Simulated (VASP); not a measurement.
# CuNiAu (P3m1) in VASP: a series of runs

The runs below take CuNiAu through single point, with PBE.

Everything below comes from runs of VASP 6.6.1. Logs are shortened: lines on timing, memory, paths and dates and some standing lists are left out, and cuts for length are marked.

### 1 The cell of the first run

The structure is trigonal, space group P3m1 (No. 156). Conventional cell: a = 2.746 Å, b = 2.746 Å, c = 6.341 Å, α = 90.00°, β = 90.00°, γ = 120.00°. Within 3.3 Å of Cu (site symmetry 3m) lie 3 Ni at 2.48 Å and 3 Au at 2.74 Å and 6 Cu at 2.75 Å. Within 3.3 Å of Ni (site symmetry 3m) lie 3 Cu at 2.48 Å and 3 Au at 2.71 Å and 6 Ni at 2.75 Å. Au (site symmetry 3m) has 3 Ni at 2.71 Å and 3 Cu at 2.74 Å and 6 Au at 2.75 Å within 3.6 Å.

### 2 Single point, PBE, collinear spin, ferromagnetic start

INCAR

```
SYSTEM = CuNiAu
PREC = Accurate
ENCUT = 600
EDIFF = 1E-6
ISMEAR = 1
SIGMA = 0.12
LREAL = .False.
LASPH = .True.
NELM = 200
ALGO = Normal
ISIF = 2
LWAVE = .False.
LCHARG = .False.
ISPIN = 2
MAGMOM = 2 2 2
LORBIT = 11
LMAXMIX = 4
GGA = PE
NBANDS = 27
GGA_COMPAT = .False.
```

KPOINTS

```
Automatic mesh
0
Gamma
  3 3 1
  0 0 0
```

POSCAR

```
CuNiAu
1.0
    2.7458229106      0.0000000000      0.0000000000
   -1.3729114553      2.3779523948      0.0000000000
    0.0000000000      0.0000000000      6.3409791168
Cu Ni Au
1 1 1
Direct
    0.0000000000      0.0000000000      0.3509230000
    0.6666666667      0.3333333333      0.6512210000
    0.3333333333      0.6666666667      0.9978560000
```

Potentials or basis: VASP PAW PBE potentials, release 64 (Cu, Ni, Au).

Run with:

```bash
cat potpaw_PBE.64/Cu/POTCAR potpaw_PBE.64/Ni/POTCAR potpaw_PBE.64/Au/POTCAR > POTCAR
mpirun -np 1 vasp_std > vasp.out
```

OUTCAR:

```text
SYSTEM = CuNiAu
   PREC = Accurate
   ENCUT = 600
   EDIFF = 1E-6
   ISMEAR = 1
   LREAL = .False.
   LASPH = .True.
   NELM = 200
   ISIF = 2
   ISPIN = 2
   LORBIT = 11
   GGA = PE

 ion  position               nearest neighbor table
   1  0.000  0.000  0.351-   2 2.48   2 2.48   2 2.48   3 2.74   3 2.74   3 2.74
   2  0.667  0.333  0.651-   1 2.48   1 2.48   1 2.48   3 2.71   3 2.71   3 2.71
   3  0.333  0.667  0.998-   2 2.71   2 2.71   2 2.71   1 2.74   1 2.74   1 2.74

  LATTYP: Found a hexagonal cell.
 ALAT       =     2.7458229106
 C/A-ratio  =     2.3093183076

  Lattice vectors:

 A1 = (   2.7458229106,   0.0000000000,   0.0000000000)
 A2 = (  -1.3729114553,   2.3779523948,   0.0000000000)
 A3 = (   0.0000000000,   0.0000000000,   6.3409791168)

Analysis of symmetry for initial positions (statically):
=====================================================================
 Subroutine PRICEL returns:
 Original cell was already a primitive cell.

 Routine SETGRP: Setting up the symmetry group for a
 hexagonal supercell.

 Subroutine GETGRP returns: Found  6 space group operations
 (whereof  6 operations were pure point group operations)
 out of a pool of 24 trial point group operations.

The static configuration has the point symmetry C_3v.

Analysis of symmetry for dynamics (positions and initial velocities):
=====================================================================
 Subroutine PRICEL returns:
 Original cell was already a primitive cell.

 Routine SETGRP: Setting up the symmetry group for a
 hexagonal supercell.

 Subroutine GETGRP returns: Found  6 space group operations
 (whereof  6 operations were pure point group operations)
 out of a pool of 24 trial point group operations.

The dynamic configuration has the point symmetry C_3v.

Analysis of structural, dynamic, and magnetic symmetry:
=====================================================================
 Subroutine PRICEL returns:
 Original cell was already a primitive cell.

 Routine SETGRP: Setting up the symmetry group for a
 hexagonal supercell.

 Subroutine GETGRP returns: Found  6 space group operations
 (whereof  6 operations were pure point group operations)
 out of a pool of 24 trial point group operations.

The overall configuration has the point symmetry C_3v.

 Subroutine INISYM returns: Found  6 space group operations
 (whereof  6 operations are pure point group operations),
 and found     1 'primitive' translations

----------------------------------------------------------------------------------------

                                     Primitive cell

  volume of cell :      41.4030

  direct lattice vectors                    reciprocal lattice vectors
     2.745822911  0.000000000  0.000000000     0.364189546  0.210264933  0.000000000
    -1.372911455  2.377952395  0.000000000     0.000000000  0.420529865  0.000000000
     0.000000000  0.000000000  6.340979117     0.000000000  0.000000000  0.157704352

  length of vectors
     2.745822911  2.745822911  6.340979117     0.420529865  0.420529865  0.157704352

  position of ions in fractional coordinates (direct lattice)
     0.000000000  0.000000000  0.350923000
     0.666666667  0.333333333  0.651221000
     0.333333333  0.666666667  0.997856000

  ion indices of the primitive-cell ions
   primitive index   ion index
                 1           1
                 2           2
                 3           3

----------------------------------------------------------------------------------------

 KPOINTS: Automatic mesh

Automatic generation of k-mesh.
 Grid dimensions read from file:
 generate k-points for:    3    3    1

 Generating k-lattice:

  Cartesian coordinates                     Fractional coordinates (reciprocal lattice)
     0.121396515  0.070088311  0.000000000     0.333333333  0.000000000  0.000000000
     0.000000000  0.140176622  0.000000000     0.000000000  0.333333333  0.000000000
     0.000000000  0.000000000  0.157704352     0.000000000  0.000000000  1.000000000

  Length of vectors
     0.140176622  0.140176622  0.157704352

  Shift w.r.t. Gamma in fractional coordinates (k-lattice)
     0.000000000  0.000000000  0.000000000

 Subroutine IBZKPT returns following result:
 ===========================================

 Found      3 irreducible k-points:

 Following reciprocal coordinates:
            Coordinates               Weight
  0.000000  0.000000  0.000000      1.000000
  0.333333  0.000000  0.000000      6.000000
  0.333333  0.333333  0.000000      2.000000
   k-points           NKPTS =      3   k-points in BZ     NKDIM =      3   number of bands    NBANDS=     27
   number of dos      NEDOS =    301   number of ions     NIONS =      3
   total plane-waves  NPLWV =  31104
   dimension x,y,z NGX =    24 NGY =   24 NGZ =   54
   dimension x,y,z NGXF=    48 NGYF=   48 NGZF=  108
   ions per type =               1   1   1
   NGX,Y,Z   is equivalent  to a cutoff of  14.53, 14.53, 14.16 a.u.
   NGXF,Y,Z  is equivalent  to a cutoff of  29.06, 29.06, 28.32 a.u.
 SYSTEM =  CuNiAu
   PREC   = accura    normal or accurate (medium, high low for compatibility)
   ISTART =      0    job   : 0-new  1-cont  2-samecut
   ICHARG =      2    charge: 1-file 2-atom 10-const
   ISPIN  =      2    spin polarized calculation?
   LNONCOLLINEAR =      F non collinear calculations
   LSORBIT =      F    spin-orbit coupling
   LASPH  =      T    aspherical Exc in radial PAW
   ENCUT  =  600.0 eV  44.10 Ry    6.64 a.u.   5.48  5.48 12.66*2*pi/ulx,y,z
   NELM   =    200;   NELMIN=  2; NELMDL= -5     # of ELM steps
   EDIFF  = 0.1E-05   stopping-criterion for ELM
   LREAL  =      F    real-space projection
   EDIFFG = 0.1E-04   stopping-criterion for IOM
   NSW    =      0    number of steps for IOM
   IBRION =     -1    ionic relax: 0-MD 1-quasi-New 2-CG
   NFREE  =      0    steps in history (QN), initial steepest desc. (CG)
   ISIF   =      2    stress and relaxation
   ISYM   =      2    0-nonsym 1-usesym 2-fastsym
   POTIM  = 0.5000    time-step for ionic-motion
   TEBEG  =    0.0;   TEEND  =   0.0 temperature during run
   PSTRESS=    0.0 pullay stress
   NELECT =      32.0000    total number of electrons
   NUPDOWN=      -1.0000    fix difference up-down
   EMIN   =  10.00;   EMAX   =-10.00  energy-range for DOS
   EFERMI =   0.00;   METHOD = LEGACY
   ISMEAR =     1;   SIGMA  =   0.12  broadening in eV -4-tet -1-fermi 0-gaus
   EFERMI_NEDOS =   21; number of points for ismear=-14 and -15
   IALGO  =     38    algorithm
   IMIX   =      4    mixing-type and parameters
     AMIX     =   0.40;   BMIX     =  1.00
     AMIX_MAG =   1.60;   BMIX_MAG =  1.00
  volume/ion in A,a.u.               =      13.80        93.13
  Fermi-wavevector in a.u.,A,eV,Ry     =   1.502384  2.839093 30.710477  2.257156
  Thomas-Fermi vector in A             =   2.613631
   LORBIT       =     11    0 simple, 1 ext, 2 COOP (PROOUT), +10 PAW based schemes
   GGA     = PE    functional components
   LHFCALC =     F    Hartree Fock is set to
   AEXX    =    0.0000 exact exchange contribution
   IVDW    =     0    specifies the selected vdW correction
   LEPSILON=     F    determine dielectric tensor
   LRPA    =     F    only Hartree local field effects (RPA)
 spin polarized calculation
 Methfessel and Paxton  Order N= 1 SIGMA  =   0.12
  energy-cutoff  :      600.00
  volume of cell :       41.40
 maximum number of plane-waves:      1417
 NGX is ok and might be reduce to    24
   NGX = 11   NGY = 11   NGZ = 25

 number of electron      32.0000001 magnetization       0.1244984

 Free energy of the ion-electron system (eV)
  ---------------------------------------------------
  ext. energy  EPLUGINS =         0.00000000
  ---------------------------------------------------
  free energy    TOTEN  =       -12.10356408 eV

  energy without entropy =      -12.10668428  energy(sigma->0) =      -12.10460415

 E-fermi :   8.6940     XC(G=0): -12.6083

 val. band max:        8.6198068670   @ k =   0.3333   0.0000   0.0000
 cond. band min:       8.7675620502   @ k =   0.3333   0.0000   0.0000
 fundamental gap:      0.1477551832
 Fermi energy:         8.6939574781

 spin component 1

 k-point     1 :       0.0000    0.0000    0.0000
  band No.  band energies     occupation
      1      -1.2180      1.00000
      2       1.1445      1.00000
      3       3.5149      1.00000
      4       3.5938      1.00000
      5       3.5938      1.00000
      6       4.6007      1.00000
[... 19 lines left out ...]
     26      28.2292      0.00000
     27      28.2603      0.00000

 k-point     2 :       0.3333    0.0000    0.0000
  band No.  band energies     occupation
      1       1.1390      1.00000
      2       2.2796      1.00000
      3       2.6129      1.00000
      4       4.0820      1.00000
      5       4.6780      1.00000
      6       4.6807      1.00000
[... 19 lines left out ...]
     26      26.0957      0.00000
     27      26.2344      0.00000

 k-point     3 :       0.3333    0.3333    0.0000
  band No.  band energies     occupation
      1       2.7942      1.00000
      2       2.8279      1.00000
      3       3.2637      1.00000
      4       3.3399      1.00000
      5       3.5221      1.00000
      6       4.9287      1.00000
[... 19 lines left out ...]
     26      24.6048      0.00000
     27      25.3856      0.00000
 Fermi energy:         8.6939574781

 spin component 2

 k-point     1 :       0.0000    0.0000    0.0000
  band No.  band energies     occupation
      1      -1.2095      1.00000
      2       1.1523      1.00000
      3       3.5245      1.00000
      4       3.5955      1.00000
      5       3.5955      1.00000
      6       4.6135      1.00000
[... 19 lines left out ...]
     26      28.2516      0.00000
     27      28.2520      0.00000

 k-point     2 :       0.3333    0.0000    0.0000
  band No.  band energies     occupation
      1       1.1447      1.00000
      2       2.2873      1.00000
      3       2.6227      1.00000
      4       4.0937      1.00000
      5       4.6842      1.00000
      6       4.6907      1.00000
[... 19 lines left out ...]
     26      26.1047      0.00000
     27      26.2543      0.00000

 k-point     3 :       0.3333    0.3333    0.0000
  band No.  band energies     occupation
      1       2.8022      1.00000
      2       2.8359      1.00000
      3       3.2694      1.00000
      4       3.3431      1.00000
      5       3.5363      1.00000
      6       4.9420      1.00000
[... 19 lines left out ...]
     26      24.6229      0.00000
     27      25.3949      0.00000

------------------------ aborting loop because EDIFF is reached ----------------------------------------

  FORCE on cell =-STRESS in cart. coord.  units (eV):
  Direction    XX          YY          ZZ          XY          YZ          ZX
  --------------------------------------------------------------------------------------
  -------------------------------------------------------------------------------------
  Total        0.4932275      0.4932275     -0.3945534     -0.0000000      0.0000000      0.0000000
  in kB       19.0864806     19.0864806    -15.2680769     -0.0000000      0.0000000      0.0000000
  external PRESSURE =       7.6349614 kB  Pullay stress =       0.0000000 kB

 VOLUME and BASIS-vectors are now :
 -----------------------------------------------------------------------------
  energy-cutoff  :      600.00
  volume of cell :       41.40
      direct lattice vectors                 reciprocal lattice vectors
     2.745822911  0.000000000  0.000000000     0.364189546  0.210264933  0.000000000
    -1.372911455  2.377952395  0.000000000     0.000000000  0.420529865  0.000000000
     0.000000000  0.000000000  6.340979117     0.000000000  0.000000000  0.157704352

 POSITION                                       TOTAL-FORCE (eV/Angst)
 -----------------------------------------------------------------------------------
      0.00000      0.00000      2.22520         0.000000      0.000000     -0.077168
      1.37291      0.79265      4.12938        -0.000000     -0.000000      0.127275
     -0.00000      1.58530      6.32738         0.000000     -0.000000     -0.050107
 -----------------------------------------------------------------------------------
    total drift:                               -0.000000     -0.000000      0.000266

  FREE ENERGIE OF THE ION-ELECTRON SYSTEM (eV)
  ---------------------------------------------------
  free  energy   TOTEN  =       -12.1035640804 eV

  energy  without entropy=      -12.1066842806  energy(sigma->0) =      -12.10460415

 total charge

# of ion       s       p       d       tot
------------------------------------------
    1        0.425   0.314   9.169   9.908
    2        0.381   0.356   8.397   9.134
    3        0.617   0.455   8.720   9.793
--------------------------------------------------
tot          1.424   1.125  26.286  28.836

 magnetization (x)

# of ion       s       p       d       tot
------------------------------------------
    1       -0.000   0.003   0.005   0.007
    2        0.002   0.001   0.103   0.106
    3        0.001   0.003   0.002   0.007
--------------------------------------------------
tot          0.003   0.006   0.110   0.119
```

Run time: 29 s. Hardware: 1 thread of AMD EPYC 7R43 (Zen 3), shared host; peak memory 0.17 GiB.

Results:

```yaml
Free_energy: -12.1036 eV
Pressure: 0.8 GPa
Largest_force: 0.127 eV/Å
Net_moment: 0.12 μB per cell
Site_moments: Cu +0.01; Ni +0.11; Au +0.01 μB
Valence_electrons_inside_the_program's_atomic_spheres: Cu 9.91; Ni 9.13; Au 9.79
```

Forces in eV/Å, atoms in the order of the input:
```
Cu   0.000  0.000 -0.077
Ni   0.000  0.000  0.127
Au   0.000  0.000 -0.050
```

Levels at points of the mesh, in eV from the Fermi level:
Spin up:
| k point | band 14 | band 15 | band 16 | band 17 | band 18 | band 19 |
| --- | --- | --- | --- | --- | --- | --- |
| (0.00, 0.00, 0.00) | -1.69 | -0.95 | -0.95 | -0.64 | -0.64 | 9.09 |
Spin down:
```tsv
k point	band 14	band 15	band 16	band 17	band 18	band 19
(0.00, 0.00, 0.00)	-1.60	-0.83	-0.83	-0.56	-0.56	9.10
```

Caveat: the k points lie up to 0.99 Å⁻¹ apart; spin-orbit coupling is left out, which moves the levels of the heavy elements.

### 3 Single point, PBE, collinear spin, ferromagnetic start

This run uses another cell than the first one, of 14.91 Å³/atom.

INCAR

```
SYSTEM = CuNiAu
  ALGO = Normal
  EDIFF = 1E-6
  ENCUT = 600
  GGA = PE
  GGA_COMPAT = .FALSE.
  ISIF = 2
  ISMEAR = 1
  ISPIN = 2
  LASPH = .TRUE.
  LCHARG = .FALSE.
  LMAXMIX = 4
  LORBIT = 11
  LREAL = .FALSE.
  LWAVE = .FALSE.
  MAGMOM = 2 2 2
  NBANDS = 27
  NELM = 200
  PREC = Accurate
  SIGMA = 0.12
```

KPOINTS

```
k-points
0
G
  3 3 1
  0 0 0
```

POSCAR

```
CuNiAu
1.0
    2.8171746785      0.0000000000      0.0000000000
   -1.4085873393      2.4397448385      0.0000000000
    0.0000000000      0.0000000000      6.5057530609
Cu Ni Au
1 1 1
Direct
    0.0000000000      0.0000000000      0.3509230000
    0.6666666667      0.3333333333      0.6512210000
    0.3333333333      0.6666666667      0.9978560000
```

Potentials or basis: VASP PAW PBE potentials, release 64 (Cu, Ni, Au).

Run with:

```bash
cat potpaw_PBE.64/Cu/POTCAR potpaw_PBE.64/Ni/POTCAR potpaw_PBE.64/Au/POTCAR > POTCAR
mpirun -np 1 vasp_std > vasp.out
```

It took 33 s on 1 thread of AMD EPYC 7R43 (Zen 3), shared host; peak memory 0.17 GiB.

It converged, with:

```
Free energy                                           : -12.0057 eV
Pressure                                              : -9.3 GPa
Largest force                                         : 0.123 eV/Å
Band gap on the k mesh                                : zero (filled and empty bands overlap)
Net moment                                            : 0.00 μB per cell
Valence electrons inside the program's atomic spheres : Cu 9.84; Ni 9.04; Au 9.69
```

Forces in eV/Å, atoms in the order of the input:
```
Cu   0.000  0.000  0.038
Ni   0.000  0.000  0.085
Au   0.000  0.000 -0.123
```

Stress tensor (GPa, compression positive):
```
 -8.61   0.00   0.00
  0.00  -8.61   0.00
  0.00   0.00 -10.76
```

Levels at points of the mesh, in eV from the Fermi level:
Spin up:
| k point | band 12 | band 13 | band 14 | band 15 | band 16 | band 17 | band 18 | band 19 | band 20 | band 21 |
| --- | --- | --- | --- | --- | --- | --- | --- | --- | --- | --- |
| (0.00, 0.00, 0.00) | -2.49 | -2.49 | -1.46 | -0.77 | -0.77 | -0.54 | -0.54 | 8.62 | 9.25 | 15.23 |
Spin down:
| k point | band 12 | band 13 | band 14 | band 15 | band 16 | band 17 | band 18 | band 19 | band 20 | band 21 |
| --- | --- | --- | --- | --- | --- | --- | --- | --- | --- | --- |
| (0.00, 0.00, 0.00) | -2.49 | -2.49 | -1.46 | -0.77 | -0.77 | -0.54 | -0.54 | 8.62 | 9.25 | 15.23 |

Caveat: the k points lie up to 0.97 Å⁻¹ apart, too coarse for converged energies and pressures of a metal; spin-orbit coupling is left out, which moves the levels of the heavy elements.
